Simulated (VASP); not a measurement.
# AlN (F-43m) in VASP: single point with r2SCAN

Aim: the single point of AlN with r2SCAN.

All numbers are computed with VASP 6.6.1; they aren't measurements. Logs are shortened: lines on timing, memory, paths and dates and some standing lists are left out, and cuts for length are marked.

## Step 1: The cell of the first run

Symmetry: F-43m, No. 216, cubic system. The conventional cell has a = 4.403 Å, b = 4.403 Å, c = 4.403 Å, α = 90.00°, β = 90.00°, γ = 90.00°. Al (site symmetry -43m) has 4 N at 1.91 Å within 2.5 Å. Within 2.5 Å of N (site symmetry -43m) lie 4 Al at 1.91 Å.

## Step 2: Single point, r2SCAN

File POSCAR:

```
AlN
1.0
    3.1130547520      0.0000000000      0.0000000000
    0.0000000000      4.4025242180      0.0000000000
    0.0000000000      0.0000000000      3.1130547520
Al N
2 2
Direct
    0.0000000000      0.0000000000      0.0000058500
    0.5000000000      0.5000000000      0.5000058500
    0.5000000000      0.2500000000      0.0000058500
    0.0000000000      0.7500000000      0.5000058500
```

File INCAR.step1:

```
PREC = Accurate ; ENCUT = 660
ISMEAR = 0 ; SIGMA = 0.02
LREAL = F ; LASPH = T
NELM = 120 ; NBANDS = 16
GGA = PE ; ALGO = Normal
EDIFF = 1E-5 ; LWAVE = T
LCHARG = F ; GGA_COMPAT = F
```

File INCAR.step2:

```
PREC = Accurate ; ENCUT = 660
EDIFF = 1E-6 ; ISMEAR = 0
SIGMA = 0.02 ; LREAL = F
LASPH = T ; NELM = 120
ALGO = Normal ; ISIF = 2
LWAVE = F ; LCHARG = F
METAGGA = R2SCAN ; LMIXTAU = T
NBANDS = 16 ; ISTART = 1
GGA_COMPAT = F
```

File KPOINTS:

```
Automatic mesh
0
Gamma
  8 6 8
```

Potentials or basis: VASP PAW PBE potentials, release 64 (Al, N).

Launch:

```bash
cat potpaw_PBE.64/Al/POTCAR potpaw_PBE.64/N/POTCAR > POTCAR
cp INCAR.step1 INCAR
mpirun -np 1 vasp_std > vasp.out
cp INCAR.step2 INCAR
mpirun -np 1 vasp_std > vasp.out
```

OUTCAR:

```text
PREC = Accurate
   ENCUT = 660
   EDIFF = 1E-6
   ISMEAR = 0
   LREAL = F
   LASPH = T
   NELM = 120
   ISIF = 2
   METAGGA = R2SCAN
   ISTART = 1

 ion  position               nearest neighbor table
   1  0.000  0.000  0.000-   3 1.91   4 1.91   4 1.91   3 1.91   2 3.11   2 3.11   2 3.11   2 3.11
                             2 3.11   2 3.11   2 3.11   2 3.11
   2  0.500  0.500  0.500-   3 1.91   4 1.91   3 1.91   4 1.91   1 3.11   1 3.11   1 3.11   1 3.11
                             1 3.11   1 3.11   1 3.11   1 3.11
   3  0.500  0.250  0.000-   1 1.91   2 1.91   2 1.91   1 1.91
   4  0.000  0.750  0.500-   1 1.91   2 1.91   1 1.91   2 1.91

  LATTYP: Found a simple tetragonal cell.
 ALAT       =     3.1130547520
 C/A-ratio  =     1.4142135519

  Lattice vectors:

 A1 = (  -3.1130547520,   0.0000000000,   0.0000000000)
 A2 = (   0.0000000000,   0.0000000000,   3.1130547520)
 A3 = (   0.0000000000,   4.4025242180,   0.0000000000)

Analysis of symmetry for initial positions (statically):
=====================================================================
 Subroutine PRICEL returns following result:

  LATTYP: Found a face centered cubic cell.
 ALAT       =     4.4025242343

  Lattice vectors:

 A1 = (  -1.5565273760,   2.2012621090,   1.5565273760)
 A2 = (   0.0000000000,   0.0000000000,   3.1130547520)
 A3 = (   1.5565273760,   2.2012621090,   1.5565273760)

   2 primitive cells build up your supercell.

 Routine SETGRP: Setting up the symmetry group for a
 simple tetragonal supercell.

 Subroutine GETGRP returns: Found  8 space group operations
 (whereof  4 operations were pure point group operations)
 out of a pool of 16 trial point group operations.

The static configuration has the point symmetry     .
 The point group associated with its full space group is D_2d.

Analysis of symmetry for dynamics (positions and initial velocities):
=====================================================================
 Subroutine PRICEL returns following result:

  LATTYP: Found a face centered cubic cell.
 ALAT       =     4.4025242343

  Lattice vectors:

 A1 = (  -1.5565273760,   2.2012621090,   1.5565273760)
 A2 = (   0.0000000000,   0.0000000000,   3.1130547520)
 A3 = (   1.5565273760,   2.2012621090,   1.5565273760)

   2 primitive cells build up your supercell.

 Routine SETGRP: Setting up the symmetry group for a
 simple tetragonal supercell.

 Subroutine GETGRP returns: Found  8 space group operations
 (whereof  4 operations were pure point group operations)
 out of a pool of 16 trial point group operations.

The dynamic configuration has the point symmetry D_2d.
 The point group associated with its full space group is D_2d.

 Subroutine INISYM returns: Found  8 space group operations
 (whereof  4 operations are pure point group operations),
 and found     2 'primitive' translations

----------------------------------------------------------------------------------------

                                     Primitive cell

  volume of cell :      21.3327

  direct lattice vectors                    reciprocal lattice vectors
    -1.556527376  2.201262109  1.556527376    -0.321227887  0.227142419  0.000000000
     0.000000000  0.000000000  3.113054752     0.000000000 -0.227142419  0.321227887
     1.556527376  2.201262109  1.556527376     0.321227887  0.227142419 -0.000000000

  length of vectors
     3.113054740  3.113054752  3.113054740     0.393422208  0.393422208  0.393422208

  position of ions in fractional coordinates (direct lattice)
     0.000000000  0.000005850  1.000000000
     0.750000000  0.750005850  0.750000000

  ion indices of the primitive-cell ions
   primitive index   ion index
                 1           1
                 2           3

----------------------------------------------------------------------------------------

 KPOINTS: Automatic mesh

Automatic generation of k-mesh.
 Grid dimensions read from file:
 generate k-points for:    8    6    8

 Generating k-lattice:

  Cartesian coordinates                     Fractional coordinates (reciprocal lattice)
     0.040153486  0.000000000  0.000000000     0.125000000  0.000000000  0.000000000
     0.000000000  0.037857070  0.000000000     0.000000000  0.166666667  0.000000000
     0.000000000  0.000000000  0.040153486     0.000000000  0.000000000  0.125000000

  Length of vectors
     0.040153486  0.037857070  0.040153486

  Shift w.r.t. Gamma in fractional coordinates (k-lattice)
     0.000000000  0.000000000  0.000000000

 Subroutine IBZKPT returns following result:
 ===========================================

 Found     60 irreducible k-points:

 Following reciprocal coordinates:
            Coordinates               Weight
  0.000000  0.000000  0.000000      1.000000
  0.125000  0.000000  0.000000      4.000000
  0.250000  0.000000  0.000000      4.000000
  0.375000  0.000000  0.000000      4.000000
  0.500000  0.000000  0.000000      2.000000
  0.000000  0.166667  0.000000      2.000000
[... 16 lines left out ...]
  0.375000  0.000000  0.125000      8.000000
  0.500000  0.000000  0.125000      4.000000
 [... further k-points ...]
   k-points           NKPTS =     60   k-points in BZ     NKDIM =     60   number of bands    NBANDS=     16
   number of dos      NEDOS =    301   number of ions     NIONS =      4
   total plane-waves  NPLWV =  31360
   dimension x,y,z NGX =    28 NGY =   40 NGZ =   28
   dimension x,y,z NGXF=    56 NGYF=   80 NGZF=   56
   ions per type =               2   2
   NGX,Y,Z   is equivalent  to a cutoff of  14.95, 15.10, 14.95 a.u.
   NGXF,Y,Z  is equivalent  to a cutoff of  29.91, 30.21, 29.91 a.u.
 SYSTEM =  unknown system
   PREC   = accura    normal or accurate (medium, high low for compatibility)
   ISTART =      1    job   : 0-new  1-cont  2-samecut
   ICHARG =      0    charge: 1-file 2-atom 10-const
   ISPIN  =      1    spin polarized calculation?
   LNONCOLLINEAR =      F non collinear calculations
   LSORBIT =      F    spin-orbit coupling
   LASPH  =      T    aspherical Exc in radial PAW
   ENCUT  =  660.0 eV  48.51 Ry    6.96 a.u.   6.52  9.22  6.52*2*pi/ulx,y,z
   NELM   =    120;   NELMIN=  2; NELMDL=  0     # of ELM steps
   EDIFF  = 0.1E-05   stopping-criterion for ELM
   LREAL  =      F    real-space projection
   EDIFFG = 0.1E-04   stopping-criterion for IOM
   NSW    =      0    number of steps for IOM
   IBRION =     -1    ionic relax: 0-MD 1-quasi-New 2-CG
   NFREE  =      0    steps in history (QN), initial steepest desc. (CG)
   ISIF   =      2    stress and relaxation
   ISYM   =      2    0-nonsym 1-usesym 2-fastsym
   POTIM  = 0.5000    time-step for ionic-motion
   TEBEG  =    0.0;   TEEND  =   0.0 temperature during run
   PSTRESS=    0.0 pullay stress
   NELECT =      16.0000    total number of electrons
   NUPDOWN=      -1.0000    fix difference up-down
   EMIN   =  10.00;   EMAX   =-10.00  energy-range for DOS
   EFERMI =   0.00;   METHOD = LEGACY
   ISMEAR =     0;   SIGMA  =   0.02  broadening in eV -4-tet -1-fermi 0-gaus
   EFERMI_NEDOS =   21; number of points for ismear=-14 and -15
   IALGO  =     38    algorithm
   IMIX   =      4    mixing-type and parameters
     AMIX     =   0.40;   BMIX     =  1.00
     AMIX_MAG =   1.60;   BMIX_MAG =  1.00
  volume/ion in A,a.u.               =      10.67        71.98
  Fermi-wavevector in a.u.,A,eV,Ry     =   1.180565  2.230943 18.962884  1.393733
  Thomas-Fermi vector in A             =   2.316855
   LORBIT       =      0    0 simple, 1 ext, 2 COOP (PROOUT), +10 PAW based schemes
   METAGGA = R2SCAN    functional components
   LHFCALC =     F    Hartree Fock is set to
   AEXX    =    0.0000 exact exchange contribution
   IVDW    =     0    specifies the selected vdW correction
   LEPSILON=     F    determine dielectric tensor
   LRPA    =     F    only Hartree local field effects (RPA)
 non-spin polarized calculation
 Gauss-broadening in eV      SIGMA  =   0.02
  energy-cutoff  :      660.00
  volume of cell :       42.67
 maximum number of plane-waves:      1675
 NGX is ok and might be reduce to    28

 number of electron      15.9999998 magnetization

 Free energy of the ion-electron system (eV)
  ---------------------------------------------------
  ext. energy  EPLUGINS =         0.00000000
  ---------------------------------------------------
  free energy    TOTEN  =       -38.34264589 eV

  energy without entropy =      -38.34264589  energy(sigma->0) =      -38.34264589

 E-fermi :   5.6556     XC(G=0): -11.3120

 val. band max:        5.4749709960   @ k =   0.0000   0.0000   0.0000
 cond. band min:       9.3906327284   @ k =   0.0000   0.0000   0.0000
 fundamental gap:      3.9156617324
 Fermi energy:         5.6555820148

 k-point     1 :       0.0000    0.0000    0.0000
  band No.  band energies     occupation
      1     -10.1314      2.00000
      2      -7.5795      2.00000
      3       0.5979      2.00000
      4       3.6939      2.00000
      5       3.6939      2.00000
      6       5.4750      2.00000
[... 8 lines left out ...]
     15      20.3393      0.00000
     16      22.1226      0.00000

 k-point     2 :       0.1250    0.0000    0.0000
  band No.  band energies     occupation
      1      -9.9828      2.00000
      2      -7.5700      2.00000
      3       0.7692      2.00000
      4       3.0346      2.00000
      5       3.8012      2.00000
      6       4.7055      2.00000
[... 8 lines left out ...]
     15      20.0642      0.00000
     16      21.5934      0.00000

 k-point     3 :       0.2500    0.0000    0.0000
  band No.  band energies     occupation
      1      -9.5615      2.00000
      2      -7.6003      2.00000
      3       1.2479      2.00000
      4       1.8939      2.00000
      5       3.2553      2.00000
      6       4.1003      2.00000
[... 8 lines left out ...]
     15      19.3990      0.00000
     16      20.4281      0.00000
[... 362 lines left out ...]
 k-point    23 :       0.3750    0.0000    0.1250
  band No.  band energies     occupation
      1      -8.8285      2.00000
      2      -7.7549      2.00000
      3       1.1689      2.00000
      4       1.9208      2.00000
      5       2.2126      2.00000
      6       4.0071      2.00000
[... 8 lines left out ...]
     15      19.4115      0.00000
     16      19.4888      0.00000

 k-point    24 :       0.5000    0.0000    0.1250
  band No.  band energies     occupation
      1      -8.2058      2.00000
      2      -8.2058      2.00000
      3       1.1758      2.00000
      4       1.1758      2.00000
      5       3.1085      2.00000
      6       3.1085      2.00000
[... 8 lines left out ...]
     15      19.3581      0.00000
     16      19.3581      0.00000

 [... further k-points ...]

------------------------ aborting loop because EDIFF is reached ----------------------------------------

  FORCE on cell =-STRESS in cart. coord.  units (eV):
  Direction    XX          YY          ZZ          XY          YZ          ZX
  --------------------------------------------------------------------------------------
  -------------------------------------------------------------------------------------
  Total       -1.2989215     -1.2998842     -1.2989215      0.0000000     -0.0000000      0.0000000
  in kB      -48.7773526    -48.8135027    -48.7773526      0.0000000     -0.0000000      0.0000000
  external PRESSURE =     -48.7894027 kB  Pullay stress =       0.0000000 kB

 VOLUME and BASIS-vectors are now :
 -----------------------------------------------------------------------------
  energy-cutoff  :      660.00
  volume of cell :       42.67
      direct lattice vectors                 reciprocal lattice vectors
     3.113054752  0.000000000  0.000000000     0.321227887  0.000000000  0.000000000
     0.000000000  4.402524218  0.000000000     0.000000000  0.227142419  0.000000000
     0.000000000  0.000000000  3.113054752     0.000000000  0.000000000  0.321227887

 POSITION                                       TOTAL-FORCE (eV/Angst)
 -----------------------------------------------------------------------------------
      0.00000      0.00000      0.00002        -0.000000     -0.000000     -0.000000
      1.55653      2.20126      1.55655        -0.000000     -0.000000     -0.000000
      1.55653      1.10063      0.00002         0.000000      0.000000      0.000000
      0.00000      3.30189      1.55655         0.000000      0.000000     -0.000000
 -----------------------------------------------------------------------------------
    total drift:                                0.000000     -0.000000     -0.012398

  FREE ENERGIE OF THE ION-ELECTRON SYSTEM (eV)
  ---------------------------------------------------
  free  energy   TOTEN  =       -38.3426458950 eV

  energy  without entropy=      -38.3426458950  energy(sigma->0) =      -38.34264589
```

Wall time 4 min (1 thread of Intel Xeon 8481C, shared host); peak memory 0.2 GiB.

Results:

```
Free energy            : -38.3426 eV
Pressure               : -4.9 GPa
Band gap on the k mesh : 3.92 eV
```

Levels at points of the mesh, in eV from the valence-band top:
```
           k point  band 5  band 6  band 7  band 8  band 9  band 10  band 11  band 12
(0.00, 0.00, 0.00)   -1.78    0.00    0.00    0.00    3.92     4.67     9.33    13.28
(0.50, 0.00, 0.00)   -2.46   -2.46   -0.52   -0.52    8.50     8.50     9.87     9.87
(0.00, 0.50, 0.00)   -0.98   -0.98   -0.98   -0.98    6.54     6.54    10.97    10.97
(0.50, 0.50, 0.00)   -0.48   -0.48   -0.48   -0.48    7.99     7.99    10.65    10.65
(0.50, 0.00, 0.50)   -1.78   -1.78   -1.78   -1.78    3.92     3.92     9.33     9.33
(0.50, 0.50, 0.50)   -3.42   -3.42   -2.63   -2.63    6.65     6.65    12.21    12.21
```

Caveat: the cell stands under tension; the PAW data sets were made with another functional, which shifts forces and pressure a little. A k mesh can miss the band edges.
